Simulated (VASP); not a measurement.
The system is Sn3TeO2.

```
CELL_PARAMETERS angstrom
7.44215 0.00000 0.00000
-3.72107 6.44509 0.00000
0.00000 0.00000 3.13730
ATOMIC_POSITIONS crystal
Sn 0.50000 0.00000 0.00000
Sn 0.00000 0.50000 0.00000
Sn 0.50000 0.50000 0.00000
Te 0.00000 0.00000 0.50000
O 0.33333 0.66667 0.00000
O 0.66667 0.33333 0.00000
```

The cell was generated, and may not be a known phase.

| Property | Result |
| --- | --- |
| Program | VASP 6.6.1 |
| Task | relaxation of cell and atoms |
| Functional | PBE |
| Potentials or basis | VASP PAW PBE potentials, release 64 (Sn_d, Te, O) |
| Cutoff | 600 eV |
| k mesh | 3 × 3 × 6 |
| Occupations | gaussian, width 0.1 eV |
| Spin | no spin polarisation |

At the start: pressure 0.1 GPa; volume 25.08 Å³/atom.

Task: How do energy, volume and symmetry change on relaxing?

Result: Over 6 steps the energy falls by 12.9 meV/atom and the volume is 24.56 Å³/atom (-2.1 %); space group P6/mmm (No. 191, to 0.1 Å) before and after.

The path:
| step | energy change (eV) | largest force (eV/Å) | pressure (GPa) | volume (Å³) |
| --- | --- | --- | --- | --- |
| 1 | 0.0000 | 0.0000 | 0.06 | 150.48 |
| 2 | -0.0609 | 0.0000 | -0.91 | 150.65 |
| 3 | -0.0656 | 0.0000 | -1.12 | 150.68 |
| 4 | -0.0753 | 0.0000 | 0.18 | 146.73 |
| 5 | -0.0766 | 0.0000 | -0.17 | 147.72 |
| 6 | -0.0773 | 0.0000 | 0.07 | 147.33 |

Final structure:
```
Sn Te O
1.0
     7.50351    0.00000    0.00000
    -3.75176    6.49823    0.00000
     0.00000    0.00000    3.02164
Sn Te O
3 1 2
Direct
  0.50000 0.00000 0.00000
  0.00000 0.50000 0.00000
  0.50000 0.50000 0.00000
  0.00000 0.00000 0.50000
  0.33333 0.66667 0.00000
  0.66667 0.33333 0.00000
```

Cost: the PBE cell relaxation behind this (6 atoms in its input) needed 4.8 min on one MPI rank of Intel Xeon Platinum 8488C (Sapphire Rapids). The command was `mpirun -np 1 vasp_std > vasp.out`. The host was shared, so the time is rough.
